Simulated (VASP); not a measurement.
Runs of VASP 6.6.1 on CmP. The structure is that of space group P-6m2 (No. 187), or close to it. The cells are those of the table. 

```tsv
task	level	U	cell	k mesh	smearing	gap on the mesh (eV)	pressure (GPa)	moment (μB)
relaxation of shape and atoms at fixed volume	LDA	-	relaxed from a = 4.137, b = 4.137, c = 4.037 Å, angles 90.0, 90.0, 120.0°, 2 atoms	6 × 6 × 6	gaussian 0.05 eV	none	-13.7	7.00
single point	LDA	-	a = 3.840, b = 3.840, c = 3.526 Å, angles 90.0, 90.0, 120.0°, 2 atoms	10 × 10 × 10	tetrahedron	none	-0.5	7.00
single point	LDA+U	Cm f U = 6.0 eV	a = 3.840, b = 3.840, c = 3.526 Å, angles 90.0, 90.0, 120.0°, 2 atoms	10 × 10 × 10	gaussian 0.05 eV	none	(b)	7.04
single point	LDA	-	a = 3.840, b = 3.840, c = 3.526 Å, angles 90.0, 90.0, 120.0°, 2 atoms	10 × 10 × 10	gaussian 0.05 eV	none	-0.6	(a)
```

Alike in all rows: potentials or basis VASP PAW LDA potentials, release 64 (Cm, P); spin collinear; cutoff (eV) 500.

Problem. Estimate the missing entries.

Solution. (a) 6.98; (b) 3.9.

Caveats: the magnetic or orbital state may not be the lowest; spin-orbit coupling is left out, which moves the levels of the heavy elements; tetrahedron occupations give inexact forces and stress in metals (at least some runs); the cell stands under pressure (at least some runs); the U is typed as a test and isn't derived for this compound (at least some runs).

A k mesh can miss the band edges, and the runs leave out spin-orbit coupling on Cm.

A gap of «none» marks levels without a gap at the run's occupations.

Wall times with 2 atoms in the input: LDA+U single point, 5.4 min; LDA cell relaxation, 5.7 min; LDA single point (2 runs), 6.6 to 6.7 min each. They ran on one MPI rank of Intel Xeon 8259CL. Launch command: `mpirun -np 1 vasp_std > vasp.out`. This isn't a like-for-like benchmark. The hosts were shared with other jobs, which can slow a run.
